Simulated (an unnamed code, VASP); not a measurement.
KTaO3: VASP beside the unnamed code

The input POSCAR:

```
KTaO3
1.0
    3.8885925000      0.0000000000      0.0000000000
    0.0000000000      3.9883000000      0.0000000000
    0.0000000000      0.0000000000      3.9883000000
K Ta O
1 1 3
Direct
    0.5000000000      0.5000000000      0.5000000000
    0.0000000000      0.0000000000      0.0000000000
    0.5000000000      0.0000000000      0.0000000000
    0.0000000000      0.5000000000      0.0000000000
    0.0000000000      0.0000000000      0.5000000000
```

Contents of INCAR.step1:

```
SYSTEM = KTaO3
ALGO = Normal
EDIFF = 1E-5
ENCUT = 770
GGA = PE
GGA_COMPAT = .False.
ISMEAR = 0
LASPH = .True.
LCHARG = .False.
LREAL = .False.
LWAVE = .True.
NBANDS = 28
NELM = 120
PREC = Accurate
SIGMA = 0.05
```

Contents of INCAR.step2:

```
SYSTEM = KTaO3
ALGO = Normal
EDIFF = 1E-6
ENCUT = 770
GGA_COMPAT = .False.
ISIF = 2
ISMEAR = 0
ISTART = 1
LASPH = .True.
LCHARG = .True.
LELF = .True.
LMIXTAU = .True.
LREAL = .False.
LVHAR = .True.
LWAVE = .False.
METAGGA = R2SCAN
NBANDS = 28
NELM = 120
PREC = Accurate
SIGMA = 0.05
```

The input KPOINTS:

```
k-points
0
Gamma
  6 6 6
  0 0 0
```

Input for the unnamed code:

```yaml
crystal:
  lattice:
    - [3.8885925, 0.0, 0.0]
    - [0.0, 3.9883, 0.0]
    - [0.0, 0.0, 3.9883]
  atoms:
    - { symbol: K, position: [0.5, 0.5, 0.5] }
    - { symbol: Ta, position: [0.0, 0.0, 0.0] }
    - { symbol: O, position: [0.5, 0.0, 0.0] }
    - { symbol: O, position: [0.0, 0.5, 0.0] }
    - { symbol: O, position: [0.0, 0.0, 0.5] }
basis:
  ecutwfc: 500
kpoints:
  mp_grid: { grid: [6, 6, 6] }
hamiltonian:
  xc: r2scan
scf:
  occupations: { method: gaussian, width: 0.05 }
output:
  forces: true
  stress: true
  eigenvalues: true
```

Change from the starting cell: strain -0.0250 x Voigt [1, 0, 0, 0, 0, 0], atoms carried along.

Alike in both runs: task single point; functional r2SCAN; k mesh 6 × 6 × 6; occupations gaussian, width 0.05 eV; no spin polarisation.

```csv
,VASP,unnamed code
version,VASP 6.6.1,unnamed code
potentials or method,"VASP PAW PBE potentials, release 64 (K_sv, Ta_sv_GW, O)","scalar-relativistic, plane waves, PAW"
plane-wave cutoff (eV),770,500
valence electrons in the cell,40,40
```

|  | VASP | unnamed code | unnamed code less VASP |
| --- | --- | --- | --- |
| gap on the k mesh at the Fermi level (eV) | 2.63 | 2.64 | +0.011 |
| least direct gap on the mesh (eV) | 3.27 | 3.27 | -0.001 |
| pressure (GPa) | 6.5 | 6.2 | -0.27 |
| traceless stress, the component that is largest in VASP (GPa) | 7.49 | 7.36 | -0.124 |

VASP's potentials were made for PBE, not for r2SCAN.

Neither program's run includes spin-orbit coupling.

Cost of the runs:

|  | VASP | unnamed code |
| --- | --- | --- |
| wall time | not given | 12 s |
| run on | 1 core | 1 thread |
| processor | Intel Xeon Platinum 8375C (Ice Lake) | Arm Neoverse V1 |
| launch command | `mpirun -np 1 vasp_std > vasp.out` | `dft run input.yaml --threads 1 --pin off --max-ram 2560MiB --backend cpu --events-out ev --progress --plain --runs-dir out` |

Each time is that of a single run on a shared host, so it is rough. A run may also have computed things that aren't shown. The unnamed code was a development build. These times show the scale of the cost.
